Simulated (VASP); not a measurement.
Here is a VASP 6.6.1 calculation.

POSCAR

```
SiO2
1.0
    0.0000000000      4.9218037344      0.0000000000
   -4.2624514720      2.4609018672      0.0000021892
   -0.3550677682      0.6149793766     10.8336796469
Si O
6 12
Direct
   -0.0484887931      0.4823096392      0.5833334263
   -0.0068387931      0.5239596392      0.0833334263
    0.4067384056     -0.0624750000      0.7500000000
    0.4483884056     -0.0208250000      0.2500000000
    0.4546458693      0.3927403608      0.9166665737
    0.4962958693      0.4343903608      0.4166665737
    0.5154428642      0.0729822144      0.8576271314
    0.5570928642      0.1146322144      0.3576271314
    0.3459196665      0.6638128171      0.8090419086
    0.3875696665      0.7054628171      0.3090419086
    0.0869620565      0.2112371829      0.6909580914
    0.1286120565      0.2528871829      0.1909580914
    0.2252613800      0.5430634991      0.5243000120
    0.2669113800      0.5847134991      0.0243000120
    0.6777960987      0.8020677856      0.6423728686
    0.7194460987      0.8437177856      0.1423728686
    0.7743974521      0.3319865009      0.9756999880
    0.8160474521      0.3736365009      0.4756999880
```

Contents of INCAR.step1:

```
SYSTEM = SiO2
  PREC = Accurate
  ENCUT = 660
  ISMEAR = 0
  SIGMA = 0.05
  LREAL = .FALSE.
  LASPH = .TRUE.
  NELM = 120
  NBANDS = 63
  GGA = PE
  ALGO = Normal
  EDIFF = 1E-5
  LWAVE = .TRUE.
  LCHARG = .FALSE.
  GGA_COMPAT = .FALSE.
```

Contents of INCAR.step2:

```
SYSTEM = SiO2
  PREC = Accurate
  ENCUT = 660
  EDIFF = 1E-6
  ISMEAR = 0
  SIGMA = 0.05
  LREAL = .FALSE.
  LASPH = .TRUE.
  NELM = 120
  ALGO = Normal
  ISIF = 2
  LWAVE = .FALSE.
  LCHARG = .FALSE.
  METAGGA = R2SCAN
  LMIXTAU = .TRUE.
  NBANDS = 63
  ISTART = 1
  GGA_COMPAT = .FALSE.
```

File KPOINTS:

```
Automatic mesh
0
G
  5 5 2
  0 0 0
```

Potentials or basis: VASP PAW PBE potentials, release 64 (Si, O).

Command:

```console
$ cat potpaw_PBE.64/Si/POTCAR potpaw_PBE.64/O/POTCAR > POTCAR
$ cp INCAR.step1 INCAR
$ mpirun -np 1 vasp_std > vasp.out
$ cp INCAR.step2 INCAR
$ mpirun -np 1 vasp_std > vasp.out
```

(1) Estimate the band gap on the k mesh.

(2) Estimate the largest force.

## Answers

(1) 3.93 eV (least direct gap 3.99 eV).

(2) 8.462 eV/Å.

Caveat: the PAW data sets were made with another functional, which shifts forces and pressure a little; an odd mesh through Γ misses points on the zone boundary, where band edges can lie.

Time and hardware: the r2SCAN single point behind this (18 atoms in its input) took 25 min on one MPI rank of Intel Xeon 6975P-C (Granite Rapids). The host was shared, so the time is rough.
